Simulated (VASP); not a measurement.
Here is a VASP 6.6.1 calculation.

INCAR

```
SYSTEM = Hf2ZrGe2
  ALGO = Normal
  EDIFF = 1E-6
  ENCUT = 500
  GGA = PE
  GGA_COMPAT = .FALSE.
  ISIF = 2
  ISMEAR = 0
  LASPH = .TRUE.
  LCHARG = .FALSE.
  LREAL = .FALSE.
  LWAVE = .FALSE.
  NBANDS = 38
  NELM = 120
  PREC = Accurate
  SIGMA = 0.2
```

File KPOINTS:

```
k-points
0
G
  5 5 2
  0 0 0
```

The input POSCAR:

```
Hf2ZrGe2
1.0
    5.1430450744     -0.0000000037      0.0000000000
   -2.5715225340      4.4540076891      0.0000000000
    0.0000000000      0.0000000000      7.3710681584
Zr Hf Ge
1 2 2
Direct
    0.6666666667      0.3333333333      0.5000000000
    0.0000000000      0.0000000000      0.5000000000
    0.3333333333      0.6666666667      0.5000000000
    0.0000000000      0.0000000000      0.1616026672
    0.0000000000      0.0000000000      0.8383973328
```

Potentials or basis: VASP PAW PBE potentials, release 64 (Zr_sv, Hf_pv, Ge_d).

Command:

```bash
$ cat potpaw_PBE.64/Zr_sv/POTCAR potpaw_PBE.64/Hf_pv/POTCAR potpaw_PBE.64/Ge_d/POTCAR > POTCAR
$ mpirun -np 1 vasp_std > vasp.out
```

(1) Estimate the pressure.

(2) What does it give for the band gap on the k mesh?

Results:

(1) -0.2 GPa.

(2) zero (bands 30 and 31 overlap by 0.81 eV).

Caveat: the k points lie up to 0.43 Å⁻¹ apart, too coarse for converged energies and pressures of a metal; spin-orbit coupling is left out, which moves the levels of the heavy elements.

The PBE single point behind this (5 atoms in its input) took 84 s (wall time) on one MPI rank of Intel Xeon (Emerald Rapids). The host was shared with other jobs, which can slow a run.
